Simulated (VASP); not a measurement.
Crystal: B2As3.

```xyz
5
Lattice="3.4322 0.0000 0.0000 0.0000 3.4322 0.0000 0.0000 0.0000 6.3602" Properties=species:S:1:pos:R:3 pbc="T T T"
B     1.7161    0.0000    1.6282
B     0.0000    1.7161    4.7319
As    0.0000    0.0000    0.0000
As    1.7161    0.0000    4.0172
As    0.0000    1.7161    2.3430
```

The cell was generated, and may not be a known phase.

| Item | Value |
| --- | --- |
| Program | VASP 6.6.1 |
| Task | relaxation of cell and atoms |
| Functional | PBE |
| Potentials or basis | VASP PAW PBE potentials, release 64 (B, As) |
| Cutoff | 500 eV |
| k mesh | 5 × 5 × 3 |
| Occupations | gaussian, width 0.2 eV |
| Spin | no spin polarisation |

At the start: pressure -3.7 GPa; volume 14.98 Å³/atom.

Q: Where does the relaxation end?

A: Over 16 steps the energy falls by 71.9 meV/atom and the volume is 14.20 Å³/atom (-5.2 %); space group P-4m2 (No. 115, to 0.1 Å) before and after.

Step by step:
```csv
step,energy change (eV),largest force (eV/Å),pressure (GPa),volume (Å³)
1,0.0000,0.7702,-3.70,74.92
2,-0.0870,0.6267,1.02,71.23
3,-0.0894,0.5849,2.07,70.53
4,-0.1522,0.2903,1.57,70.58
5,-0.1895,0.3149,1.37,70.64
6,-0.2385,0.1741,-1.15,72.27
7,-0.2626,0.1666,-4.50,74.66
8,-0.2639,0.1274,-3.76,74.08
9,-0.2843,0.1684,-3.87,74.02
10,-0.3164,0.2408,-3.85,73.83
11,-0.3192,0.2574,-3.72,73.74
12,-0.3418,0.2169,-2.31,72.64
13,-0.3557,0.1504,-0.08,71.07
14,-0.3558,0.1434,0.15,70.91
15,-0.3571,0.1202,0.13,70.93
16,-0.3593,0.0508,0.10,70.99
```

Final structure:
```
CELL_PARAMETERS angstrom
3.20609 0.00000 0.00000
0.00000 3.20609 0.00000
0.00000 0.00000 6.90655
ATOMIC_POSITIONS crystal
B 0.50000 0.00000 0.27355
B 0.00000 0.50000 0.72645
As 0.00000 0.00000 0.00000
As 0.50000 0.00000 0.66260
As 0.00000 0.50000 0.33740
```

Caveat: the k points lie up to 0.39 Å⁻¹ apart in the final cell, too coarse for converged energies and pressures of a metal; an odd number of electrons without spin polarisation forces a metal; a magnetic or distorted state may lie lower; the relaxation stopped at a loose force limit of 0.08 eV/Å, so its end isn't a converged minimum.

Run time: the PBE cell relaxation behind this (5 atoms in its input) took 3.4 min of wall time on one MPI rank of Intel Xeon 8481C. The command was `mpirun -np 1 vasp_std > vasp.out`. The host was shared with other jobs, which can slow a run.
